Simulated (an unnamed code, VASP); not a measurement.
**Zn5Se2S3 in VASP and in the unnamed code**

The input INCAR:

```
ALGO = Normal ; EDIFF = 1E-7
ENCUT = 520 ; GGA = PE
ISIF = 2 ; ISMEAR = 0
LASPH = True ; LCHARG = False
LREAL = False ; LWAVE = False
NBANDS = 56 ; NELM = 80
PREC = Accurate ; SIGMA = 0.1
```

The input KPOINTS:

```
k-points
0
Gamma
  6 6 6
```

The input POSCAR:

```
Zn5Se2S3
1.0
   -1.9659731000      1.9659731000     13.8875556000
    1.9659731000     -1.9659731000     13.8875556000
    1.9659731000      1.9659731000    -13.8875556000
Zn Se S
5 2 3
Direct
    0.7022380000      0.7022380000      0.0000000000
    0.2977620000      0.2977620000      0.0000000000
    0.8934760000      0.8934760000      0.0000000000
    0.5000000000      0.5000000000      0.0000000000
    0.1065240000      0.1065240000      0.0000000000
    0.4467790000      0.9467790000      0.5000000000
    0.0532210000      0.5532210000      0.5000000000
    0.2500000000      0.7500000000      0.5000000000
    0.8456200000      0.3456200000      0.5000000000
    0.6543800000      0.1543800000      0.5000000000
```

Input for the unnamed code:

```yaml
crystal:
  lattice:
    - [-1.9659731, 1.9659731, 13.8875556]
    - [1.9659731, -1.9659731, 13.8875556]
    - [1.9659731, 1.9659731, -13.8875556]
  atoms:
    - { symbol: Zn, position: [0.702238, 0.702238, 0.0] }
    - { symbol: Zn, position: [0.297762, 0.297762, 0.0] }
    - { symbol: Zn, position: [0.893476, 0.893476, 0.0] }
    - { symbol: Zn, position: [0.5, 0.5, 0.0] }
    - { symbol: Zn, position: [0.106524, 0.106524, 0.0] }
    - { symbol: Se, position: [0.446779, 0.946779, 0.5] }
    - { symbol: Se, position: [0.053221, 0.553221, 0.5] }
    - { symbol: S, position: [0.25, 0.75, 0.5] }
    - { symbol: S, position: [0.84562, 0.34562, 0.5] }
    - { symbol: S, position: [0.65438, 0.15438, 0.5] }
basis:
  ecutwfc: 420
kpoints:
  mp_grid: { grid: [6, 6, 6] }
hamiltonian:
  xc: pbe
scf:
  occupations: { method: gaussian, width: 0.1 }
  lower_state_search: "off"
output:
  forces: true
  stress: true
  eigenvalues: true
```

Alike in both runs: task single point; functional PBE; k mesh 6 × 6 × 6; occupations gaussian, width 0.1 eV; no spin polarisation.

|  | VASP | unnamed code |
| --- | --- | --- |
| version | VASP 6.6.1 | unnamed code |
| potentials or method | VASP PAW PBE potentials, release 64 (Zn, Se, S) | scalar-relativistic, plane waves, PAW |
| plane-wave cutoff (eV) | 520 | 420 |
| valence electrons in the cell | 90 | 110 |

|  | VASP | unnamed code | unnamed code less VASP |
| --- | --- | --- | --- |
| gap on the k mesh at the Fermi level (eV) | 1.54 | 1.54 | -0.002 |
| least direct gap on the mesh (eV) | 1.54 | 1.54 | -0.002 |
| pressure (GPa) | 0.2 | 0.0 | -0.18 |

With one functional, cell and mesh, what is left measures potentials, basis and numerics. VASP's potentials hold 90 valence electrons a cell and the unnamed code's 110, so a difference there can come from the potentials and not from the codes.

Cost of the runs:

|  | VASP | unnamed code |
| --- | --- | --- |
| wall time | not given | 5.2 s |
| run on | 1 core | 4 threads |
| processor | Intel Xeon 6975P-C (Granite Rapids) | Intel Xeon 6975P-C (Granite Rapids) |
| launch command | `mpirun -np 1 vasp_std > vasp.out` | `dft run input.yaml --threads 4 --pin off --max-ram 8192MiB --backend cpu --events-out ev --progress --plain --runs-dir out` |

Each time is that of a single run on a shared host, so it is rough. A run may also have computed things that aren't shown. The unnamed code was a development build. These times show the scale of the cost.
